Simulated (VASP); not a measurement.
# ScF6 (Im-3m) in VASP: relaxation of cell and atoms with PBE

Aim: the relaxation of cell and atoms of ScF6 with PBE.

Program: VASP 6.6.1. These are calculated values, not measurements. Logs are shortened: lines on timing, memory, paths and dates and some standing lists are left out, and cuts for length are marked.

### Step 1. The cell of the first run

The structure is cubic, space group Im-3m (No. 229). Conventional cell: a = 5.520 Å, b = 5.520 Å, c = 5.520 Å, α = 90.00°, β = 90.00°, γ = 90.00°. Within 2.6 Å of Sc (site symmetry m-3m) lie 6 F at 1.93 Å. F (site symmetry 4mm) has 1 F at 1.66 Å and 1 Sc at 1.93 Å within 2.2 Å.

### Step 2. Relaxation of cell and atoms, PBE

The input, INCAR:

```
SYSTEM = ScF6
  PREC = Accurate
  ENCUT = 600
  EDIFF = 1E-7
  ISMEAR = 0
  SIGMA = 0.2
  LREAL = .False.
  LASPH = .True.
  NELM = 120
  ALGO = Normal
  ISIF = 3
  LWAVE = .False.
  LCHARG = .False.
  GGA = PE
  IBRION = 2
  NSW = 36
  EDIFFG = -0.08
  GGA_COMPAT = .False.
  NELMIN = 4
```

The input, KPOINTS:

```
Automatic mesh
0
Gamma
  4 4 4
  0 0 0
```

The input, POSCAR:

```
ScF6
1.0
   -2.7600000000      2.7600000000      2.7600000000
    2.7600000000     -2.7600000000      2.7600000000
    2.7600000000      2.7600000000     -2.7600000000
Sc F
1 6
Direct
    0.0000000000      0.0000000000      0.0000000000
    0.3500000000      0.0000000000      0.3500000000
    0.6500000000      0.0000000000      0.6500000000
    0.3500000000      0.3500000000      0.0000000000
    0.6500000000      0.6500000000      0.0000000000
    0.0000000000      0.6500000000      0.6500000000
    0.0000000000      0.3500000000      0.3500000000
```

Potentials or basis: VASP PAW PBE potentials, release 64 (Sc_sv, F).

Launch:

```sh
cat potpaw_PBE.64/Sc_sv/POTCAR potpaw_PBE.64/F/POTCAR > POTCAR
mpirun -np 1 vasp_std > vasp.out
```

OUTCAR:

```text
SYSTEM = ScF6
   PREC = Accurate
   ENCUT = 600
   EDIFF = 1E-7
   ISMEAR = 0
   LREAL = .False.
   LASPH = .True.
   NELM = 120
   ISIF = 3
   GGA = PE
   IBRION = 2
   NSW = 36
   EDIFFG = -0.08
   NELMIN = 4

 ion  position               nearest neighbor table
   1  0.000  0.000  0.000-   2 1.93   3 1.93   4 1.93   5 1.93   6 1.93   7 1.93
   2  0.350  0.000  0.350-   3 1.66   1 1.93
   3  0.650  0.000  0.650-   2 1.66   1 1.93
   4  0.350  0.350  0.000-   5 1.66   1 1.93
   5  0.650  0.650  0.000-   4 1.66   1 1.93
   6  0.000  0.650  0.650-   7 1.66   1 1.93
   7  0.000  0.350  0.350-   6 1.66   1 1.93

  LATTYP: Found a body centered cubic cell.
 ALAT       =     5.5200000000

  Lattice vectors:

 A1 = (  -2.7600000000,   2.7600000000,   2.7600000000)
 A2 = (   2.7600000000,  -2.7600000000,   2.7600000000)
 A3 = (   2.7600000000,   2.7600000000,  -2.7600000000)

Analysis of symmetry for initial positions (statically):
=====================================================================
 Subroutine PRICEL returns:
 Original cell was already a primitive cell.

 Routine SETGRP: Setting up the symmetry group for a
 body centered cubic supercell.

 Subroutine GETGRP returns: Found 48 space group operations
 (whereof 48 operations were pure point group operations)
 out of a pool of 48 trial point group operations.

The static configuration has the point symmetry O_h .

Analysis of symmetry for dynamics (positions and initial velocities):
=====================================================================
 Subroutine PRICEL returns:
 Original cell was already a primitive cell.

 Routine SETGRP: Setting up the symmetry group for a
 body centered cubic supercell.

 Subroutine GETGRP returns: Found 48 space group operations
 (whereof 48 operations were pure point group operations)
 out of a pool of 48 trial point group operations.

The dynamic configuration has the point symmetry O_h .

 Subroutine INISYM returns: Found 48 space group operations
 (whereof 48 operations are pure point group operations),
 and found     1 'primitive' translations

----------------------------------------------------------------------------------------

                                     Primitive cell

  volume of cell :      84.0983

  direct lattice vectors                    reciprocal lattice vectors
    -2.760000000  2.760000000  2.760000000     0.000000000  0.181159420  0.181159420
     2.760000000 -2.760000000  2.760000000     0.181159420  0.000000000  0.181159420
     2.760000000  2.760000000 -2.760000000     0.181159420  0.181159420  0.000000000

  length of vectors
     4.780460229  4.780460229  4.780460229     0.256198109  0.256198109  0.256198109

  position of ions in fractional coordinates (direct lattice)
     0.000000000  0.000000000  0.000000000
     0.350000000  0.000000000  0.350000000
     0.650000000  0.000000000  0.650000000
     0.350000000  0.350000000  0.000000000
     0.650000000  0.650000000  0.000000000
     0.000000000  0.650000000  0.650000000
     0.000000000  0.350000000  0.350000000

  ion indices of the primitive-cell ions
   primitive index   ion index
                 1           1
                 2           2
                 3           3
                 4           4
                 5           5
                 6           6
                 7           7

----------------------------------------------------------------------------------------

 KPOINTS: Automatic mesh

Automatic generation of k-mesh.
 Grid dimensions read from file:
 generate k-points for:    4    4    4

 Generating k-lattice:

  Cartesian coordinates                     Fractional coordinates (reciprocal lattice)
     0.000000000  0.045289855  0.045289855     0.250000000  0.000000000  0.000000000
     0.045289855  0.000000000  0.045289855     0.000000000  0.250000000  0.000000000
     0.045289855  0.045289855  0.000000000     0.000000000  0.000000000  0.250000000

  Length of vectors
     0.064049527  0.064049527  0.064049527

  Shift w.r.t. Gamma in fractional coordinates (k-lattice)
     0.000000000  0.000000000  0.000000000

 Subroutine IBZKPT returns following result:
 ===========================================

 Found      8 irreducible k-points:

 Following reciprocal coordinates:
            Coordinates               Weight
  0.000000  0.000000  0.000000      1.000000
  0.250000  0.000000  0.000000     12.000000
  0.500000  0.000000  0.000000      6.000000
  0.250000  0.250000  0.000000     24.000000
  0.250000  0.250000  0.250000      2.000000
 -0.250000  0.250000  0.250000      6.000000
  0.500000  0.500000  0.250000     12.000000
  0.500000  0.500000  0.500000      1.000000
   k-points           NKPTS =      8   k-points in BZ     NKDIM =      8   number of bands    NBANDS=     31
   number of dos      NEDOS =    301   number of ions     NIONS =      7
   total plane-waves  NPLWV =  64000
   dimension x,y,z NGX =    40 NGY =   40 NGZ =   40
   dimension x,y,z NGXF=    80 NGYF=   80 NGZF=   80
   ions per type =               1   6
   NGX,Y,Z   is equivalent  to a cutoff of  13.91, 13.91, 13.91 a.u.
   NGXF,Y,Z  is equivalent  to a cutoff of  27.82, 27.82, 27.82 a.u.
 SYSTEM =  ScF6
   PREC   = accura    normal or accurate (medium, high low for compatibility)
   ISTART =      0    job   : 0-new  1-cont  2-samecut
   ICHARG =      2    charge: 1-file 2-atom 10-const
   ISPIN  =      1    spin polarized calculation?
   LNONCOLLINEAR =      F non collinear calculations
   LSORBIT =      F    spin-orbit coupling
   LASPH  =      T    aspherical Exc in radial PAW
   ENCUT  =  600.0 eV  44.10 Ry    6.64 a.u.   9.55  9.55  9.55*2*pi/ulx,y,z
   NELM   =    120;   NELMIN=  4; NELMDL= -5     # of ELM steps
   EDIFF  = 0.1E-06   stopping-criterion for ELM
   LREAL  =      F    real-space projection
   EDIFFG = -.8E-01   stopping-criterion for IOM
   NSW    =     36    number of steps for IOM
   IBRION =      2    ionic relax: 0-MD 1-quasi-New 2-CG
   NFREE  =      1    steps in history (QN), initial steepest desc. (CG)
   ISIF   =      3    stress and relaxation
   ISYM   =      2    0-nonsym 1-usesym 2-fastsym
   POTIM  = 0.5000    time-step for ionic-motion
   TEBEG  =    0.0;   TEEND  =   0.0 temperature during run
   PSTRESS=    0.0 pullay stress
   NELECT =      53.0000    total number of electrons
   NUPDOWN=      -1.0000    fix difference up-down
   EMIN   =  10.00;   EMAX   =-10.00  energy-range for DOS
   EFERMI =   0.00;   METHOD = LEGACY
   ISMEAR =     0;   SIGMA  =   0.20  broadening in eV -4-tet -1-fermi 0-gaus
   EFERMI_NEDOS =   21; number of points for ismear=-14 and -15
   IALGO  =     38    algorithm
   IMIX   =      4    mixing-type and parameters
     AMIX     =   0.40;   BMIX     =  1.00
     AMIX_MAG =   1.60;   BMIX_MAG =  1.00
  volume/ion in A,a.u.               =      12.01        81.07
  Fermi-wavevector in a.u.,A,eV,Ry     =   1.403582  2.652385 26.804044  1.970042
  Thomas-Fermi vector in A             =   2.526229
   LORBIT       =      0    0 simple, 1 ext, 2 COOP (PROOUT), +10 PAW based schemes
   GGA     = PE    functional components
   LHFCALC =     F    Hartree Fock is set to
   AEXX    =    0.0000 exact exchange contribution
   IVDW    =     0    specifies the selected vdW correction
   LEPSILON=     F    determine dielectric tensor
   LRPA    =     F    only Hartree local field effects (RPA)
 conjugate gradient relaxation of ions
 non-spin polarized calculation
 Gauss-broadening in eV      SIGMA  =   0.20
  energy-cutoff  :      600.00
  volume of cell :       84.10
 maximum number of plane-waves:      2828
 NGX is ok and might be reduce to    40

--------------------------------------- Ionic step        1  -------------------------------------------

 number of electron      52.9999950 magnetization

 Free energy of the ion-electron system (eV)
  ---------------------------------------------------
  ext. energy  EPLUGINS =         0.00000000
  ---------------------------------------------------
  free energy    TOTEN  =       -27.41247420 eV

  energy without entropy =      -27.26781676  energy(sigma->0) =      -27.34014548

------------------------ aborting loop because EDIFF is reached ----------------------------------------

  FORCE on cell =-STRESS in cart. coord.  units (eV):
  Direction    XX          YY          ZZ          XY          YZ          ZX
  --------------------------------------------------------------------------------------
  -------------------------------------------------------------------------------------
  Total       10.6220055     10.6220055     10.6220055      0.0000000      0.0000000     -0.0000000
  in kB      202.3624205    202.3624205    202.3624205      0.0000000      0.0000000     -0.0000000
  external PRESSURE =     202.3624205 kB  Pullay stress =       0.0000000 kB
[... 231 lines left out ...]
  energy  without entropy=      -28.5245839090  energy(sigma->0) =      -28.67272420

--------------------------------------- Ionic step        7  -------------------------------------------

 number of electron      53.0000053 magnetization

 Free energy of the ion-electron system (eV)
  ---------------------------------------------------
  ext. energy  EPLUGINS =         0.00000000
  ---------------------------------------------------
  free energy    TOTEN  =       -28.82331543 eV

  energy without entropy =      -28.52780797  energy(sigma->0) =      -28.67556170

 E-fermi :  -5.0693     XC(G=0):  -7.9901

 val. band max:       -5.0878614746   @ k =   0.5000   0.5000   0.5000
 cond. band min:      -5.0597084198   @ k =  -0.2500   0.2500   0.2500
 fundamental gap:      0.0281530548
 Fermi energy:        -5.0692966362

 k-point     1 :       0.0000    0.0000    0.0000
  band No.  band energies     occupation
      1     -51.0192      2.00000
      2     -29.9486      2.00000
      3     -29.9486      2.00000
      4     -29.9486      2.00000
      5     -25.2291      2.00000
      6     -25.0209      2.00000
[... 295 lines left out ...]
  FREE ENERGIE OF THE ION-ELECTRON SYSTEM (eV)
  ---------------------------------------------------
  free  energy   TOTEN  =       -28.8233154264 eV

  energy  without entropy=      -28.5278079714  energy(sigma->0) =      -28.67556170

 reached required accuracy - stopping structural energy minimisation
```

Wall time 6 min (1 thread of Intel Xeon (Emerald Rapids), shared host); peak memory 0.25 GiB.

Results:

```
Free energy                           : -28.8233 eV
Relaxed volume                        : 16.50 Å³/atom
Relaxed cell                          : a = 5.313 Å, b = 5.313 Å, c = 5.313 Å, α = 109.47°, β = 109.47°, γ = 109.47°
Space group after relaxing (to 0.1 Å) : Im-3m (No. 229)
Energy gained by relaxing             : 201.5 meV/atom
Ionic steps                           : 7
Pressure after relaxing               : -0.3 GPa
Largest force after relaxing          : 0.038 eV/Å
Band gap on the k mesh                : zero (an odd number of electrons rules out a gap without spin polarisation)
```

Forces on the atoms (eV/Å):
```
Sc   0.000  0.000  0.000
F    0.000  0.038  0.000
F    0.000 -0.038  0.000
F    0.000  0.000  0.038
F    0.000  0.000 -0.038
F   -0.038  0.000  0.000
F    0.038  0.000  0.000
```

The path:
| step | energy change (eV) | largest force (eV/Å) | pressure (GPa) | volume (Å³) |
| --- | --- | --- | --- | --- |
| 1 | 0.0000 | 1.9042 | 20.24 | 84.10 |
| 2 | -1.3260 | 0.2895 | 3.84 | 103.95 |
| 3 | -1.3641 | 0.2803 | 2.96 | 106.72 |
| 4 | -1.4020 | 0.2404 | 1.33 | 112.41 |
| 5 | -1.4039 | 0.2205 | 0.78 | 114.47 |
| 6 | -1.4084 | 0.0663 | -0.84 | 116.09 |
| 7 | -1.4108 | 0.0380 | -0.25 | 115.48 |

Final structure:
```yaml
crystal:
  lattice:
    - [-3.06772, 3.06772, 3.06772]
    - [3.06772, -3.06772, 3.06772]
    - [3.06772, 3.06772, -3.06772]
  atoms:
    - { symbol: Sc, position: [0.00000, 0.00000, 0.00000] }
    - { symbol: F, position: [0.32714, 0.00000, 0.32714] }
    - { symbol: F, position: [0.67286, 0.00000, 0.67286] }
    - { symbol: F, position: [0.32714, 0.32714, 0.00000] }
    - { symbol: F, position: [0.67286, 0.67286, 0.00000] }
    - { symbol: F, position: [0.00000, 0.67286, 0.67286] }
    - { symbol: F, position: [0.00000, 0.32714, 0.32714] }
```

Caveat: the k points lie up to 0.36 Å⁻¹ apart in the final cell, too coarse for converged energies and pressures of a metal; the volume moved by over 15 % at a fixed basis, so the end points are rough; an odd number of electrons without spin polarisation forces a metal; a magnetic or distorted state may lie lower; the relaxation stopped at a loose force limit of 0.08 eV/Å, so its end isn't a converged minimum.

The gap in the log of VASP goes by the Fermi energy; the results here count the filled bands.